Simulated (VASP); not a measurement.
# YN: single point with r2SCAN

YN:

```
Y N
1.0
     3.96301    0.00000    0.00000
    -1.98150    3.43207    0.00000
     0.00000    0.00000    4.94062
Y N
2 2
Direct
  0.33333 0.66667 0.25000
  0.66667 0.33333 0.75000
  0.66667 0.33333 0.25000
  0.33333 0.66667 0.75000
```

This cell differs from its parent crystal: epitaxial xy strain -1.4%.

| Quantity | Value |
| --- | --- |
| Program | VASP 6.6.1 |
| Task | single point |
| Functional | r2SCAN |
| Potentials or basis | VASP PAW PBE potentials, release 64 (Y_sv, N) |
| Cutoff | 520 eV |
| k mesh | 12 × 12 × 6 |
| Occupations | gaussian, width 0.01 eV |
| Spin | no spin polarisation |

```
Pressure               : 3.0 GPa
Band gap on the k mesh : 1.13 eV (least direct gap 1.29 eV)
```

Stress tensor (GPa, compression positive):
```
4.44 0.00 0.00
0.00 4.44 0.00
0.00 0.00 0.07
```

Levels at points of the mesh, in eV from the valence-band top:
```tsv
k point	band 12	band 13	band 14	band 15	band 16	band 17	band 18	band 19	band 20	band 21
(0.00, 0.00, 0.00)	-2.27	-2.02	-2.02	-1.32	0.00	2.51	3.70	3.70	5.51	6.74
(0.50, 0.00, 0.00)	-1.61	-1.29	-1.26	-0.94	-0.56	2.57	3.19	3.39	6.08	6.08
(0.00, 0.00, 0.50)	-2.43	-2.36	-2.36	-2.36	-2.36	4.07	4.07	6.16	6.16	6.16
(0.50, 0.00, 0.50)	-3.17	-1.87	-1.87	-1.04	-1.04	3.82	3.82	5.38	5.38	6.61
```

Run time: 4.1 min on 1 thread of AMD EPYC 9R45 96-Core Processor (Zen 5), with other jobs on the host, peak memory 0.25 GiB.

Caveat: the cell differs from its parent crystal (epitaxial xy strain -1.4%); the PAW data sets were made with another functional, which shifts forces and pressure a little. A k mesh can miss the band edges.
